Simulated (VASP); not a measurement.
# Si (Fd-3m) in VASP: notebook, part 2 of 2

VASP 6.6.1.

### Step 5. Relaxation of cell and atoms, PBEsol

INCAR reads:

```
  PREC = Accurate
  ENCUT = 500
  EDIFF = 1E-7
  ISMEAR = 0
  SIGMA = 0.02
  LREAL = F
  LASPH = T
  NELM = 120
  ALGO = Normal
  ISIF = 3
  LWAVE = F
  LCHARG = F
  GGA = PS
  IBRION = 2
  NSW = 100
  EDIFFG = -0.002
  GGA_COMPAT = F
  NELMIN = 4
```

KPOINTS reads:

```
regular mesh
0
Gamma
  12 12 12
```

POSCAR reads:

```
Si
1.0
    0.0000000000      2.7167281742      2.7167281742
    2.7167281742      0.0000000000      2.7167281742
    2.7167281742      2.7167281742      0.0000000000
Si
2
Direct
    0.0000000000      0.0000000000      0.0000000000
    0.2500000000      0.2500000000      0.2500000000
```

Potentials or basis: VASP PAW PBE potentials, release 64 (Si).

On the command line:

```sh
$ cat potpaw_PBE.64/Si/POTCAR > POTCAR
$ mpirun -np 1 vasp_std > vasp.out
```

OUTCAR:

```text
PREC = Accurate
   ENCUT = 500
   EDIFF = 1E-7
   ISMEAR = 0
   LREAL = F
   LASPH = T
   NELM = 120
   ISIF = 3
   GGA = PS
   IBRION = 2
   NSW = 100
   EDIFFG = -0.002
   NELMIN = 4

 ion  position               nearest neighbor table
   1  0.000  0.000  0.000-   2 2.35   2 2.35   2 2.35   2 2.35
   2  0.250  0.250  0.250-   1 2.35   1 2.35   1 2.35   1 2.35

  LATTYP: Found a face centered cubic cell.
 ALAT       =     5.4334563484

  Lattice vectors:

 A1 = (   0.0000000000,   2.7167281742,   2.7167281742)
 A2 = (   2.7167281742,   0.0000000000,   2.7167281742)
 A3 = (   2.7167281742,   2.7167281742,   0.0000000000)

Analysis of symmetry for initial positions (statically):
=====================================================================
 Subroutine PRICEL returns:
 Original cell was already a primitive cell.

 Routine SETGRP: Setting up the symmetry group for a
 face centered cubic supercell.

 Subroutine GETGRP returns: Found 48 space group operations
 (whereof 24 operations were pure point group operations)
 out of a pool of 48 trial point group operations.

The static configuration has the point symmetry T_d .
 The point group associated with its full space group is O_h .

Analysis of symmetry for dynamics (positions and initial velocities):
=====================================================================
 Subroutine PRICEL returns:
 Original cell was already a primitive cell.

 Routine SETGRP: Setting up the symmetry group for a
 face centered cubic supercell.

 Subroutine GETGRP returns: Found 48 space group operations
 (whereof 24 operations were pure point group operations)
 out of a pool of 48 trial point group operations.

The dynamic configuration has the point symmetry T_d .
 The point group associated with its full space group is O_h .

[... 129 lines left out ...]
 conjugate gradient relaxation of ions
 non-spin polarized calculation
 Gauss-broadening in eV      SIGMA  =   0.02
  energy-cutoff  :      500.00
  volume of cell :       40.10
 maximum number of plane-waves:      1036
   NGX = 13   NGY = 13   NGZ = 13

--------------------------------------- Ionic step        1  -------------------------------------------

 number of electron       8.0000001 magnetization

 Free energy of the ion-electron system (eV)
  ---------------------------------------------------
  ext. energy  EPLUGINS =         0.00000000
  ---------------------------------------------------
  free energy    TOTEN  =       -11.49328590 eV

  energy without entropy =      -11.49328590  energy(sigma->0) =      -11.49328590

------------------------ aborting loop because EDIFF is reached ----------------------------------------

  FORCE on cell =-STRESS in cart. coord.  units (eV):
  Direction    XX          YY          ZZ          XY          YZ          ZX
  --------------------------------------------------------------------------------------
  -------------------------------------------------------------------------------------
  Total        0.0287147      0.0287147      0.0287147     -0.0000000     -0.0000000      0.0000000
  in kB        1.1472209      1.1472209      1.1472209     -0.0000000     -0.0000000      0.0000000
  external PRESSURE =       1.1472209 kB  Pullay stress =       0.0000000 kB
[... 59 lines left out ...]
--------------------------------------- Ionic step        3  -------------------------------------------

 number of electron       8.0000001 magnetization

 Free energy of the ion-electron system (eV)
  ---------------------------------------------------
  ext. energy  EPLUGINS =         0.00000000
  ---------------------------------------------------
  free energy    TOTEN  =       -11.49330230 eV

  energy without entropy =      -11.49330230  energy(sigma->0) =      -11.49330230

 E-fermi :   5.8517     XC(G=0):  -9.5433

 val. band max:        5.7625340416   @ k =   0.0000   0.0000   0.0000
 cond. band min:       6.2238976544   @ k =   0.4167   0.4167   0.0000
 fundamental gap:      0.4613636128
 Fermi energy:         5.8516959395

 k-point     1 :       0.0000    0.0000    0.0000
  band No.  band energies     occupation
      1      -6.2092      2.00000
      2       5.7625      2.00000
      3       5.7625      2.00000
      4       5.7625      2.00000
      5       8.2789      0.00000
      6       8.2789      0.00000
      7       8.2789      0.00000
      8       9.0560      0.00000
[... 243 lines left out ...]
 k-point    24 :      -0.4167    0.1667    0.0000
  band No.  band energies     occupation
      1      -3.5930      2.00000
      2      -1.0280      2.00000
      3       2.7441      2.00000
      4       4.1629      2.00000
      5       7.8615      0.00000
      6       9.7544      0.00000
      7      10.0973      0.00000
      8      13.6459      0.00000

 [... further k-points ...]

------------------------ aborting loop because EDIFF is reached ----------------------------------------

  FORCE on cell =-STRESS in cart. coord.  units (eV):
  Direction    XX          YY          ZZ          XY          YZ          ZX
  --------------------------------------------------------------------------------------
  -------------------------------------------------------------------------------------
  Total        0.0009459      0.0009459      0.0009459      0.0000000     -0.0000000      0.0000000
  in kB        0.0377462      0.0377462      0.0377462      0.0000000     -0.0000000      0.0000000
  external PRESSURE =       0.0377462 kB  Pullay stress =       0.0000000 kB
[... 17 lines left out ...]
  FREE ENERGIE OF THE ION-ELECTRON SYSTEM (eV)
  ---------------------------------------------------
  free  energy   TOTEN  =       -11.4933023035 eV

  energy  without entropy=      -11.4933023035  energy(sigma->0) =      -11.49330230

 reached required accuracy - stopping structural energy minimisation
```

It took 30 s on 1 thread of AMD EPYC 7R43 (Zen 3), shared host; peak memory 0.12 GiB.

What came out:

```yaml
Free_energy: -11.4933 eV
Relaxed_volume: 20.07 Å³/atom
Relaxed_cell: a = 3.844 Å, b = 3.844 Å, c = 3.844 Å, α = 60.00°, β = 60.00°, γ = 60.00°
Space_group_after_relaxing_to_0.1_Å: Fd-3m (No. 227)
Energy_gained_by_relaxing: 0.0 meV/atom
Ionic_steps: 3
Pressure_after_relaxing: 0.0 GPa
Band_gap_on_the_k_mesh: 0.46 eV (least direct gap 2.52 eV)
```

Final structure:
```
Si
1.0
     0.00000    2.71780    2.71780
     2.71780    0.00000    2.71780
     2.71780    2.71780    0.00000
Si
2
Direct
  0.00000 0.00000 0.00000
  0.25000 0.25000 0.25000
```

Caveat: the PAW data sets were made with another functional, which shifts forces and pressure a little.

### Step 6. Overview

```tsv
task	cell	k mesh	gap on the mesh (eV)	pressure (GPa)
single point	a = 3.842 Å, angles 60.0°, 2 atoms	10 × 10 × 10	0.47	0.1
single point	a = 3.842 Å, angles 60.0°, 2 atoms	12 × 12 × 12	0.46	0.1
relaxation of cell and atoms	relaxed from a = 3.842 Å, angles 60.0°, 2 atoms	12 × 12 × 12	0.46	0.0
```

Alike in all rows: level PBEsol; potentials or basis VASP PAW PBE potentials, release 64 (Si); no spin polarisation; cutoff (eV) 500; smearing gaussian 0.02 eV.

Caveats: the PAW data sets were made with another functional, which shifts forces and pressure a little.

Total energies depend on the potentials used, so only differences within one code and one set of settings carry meaning.
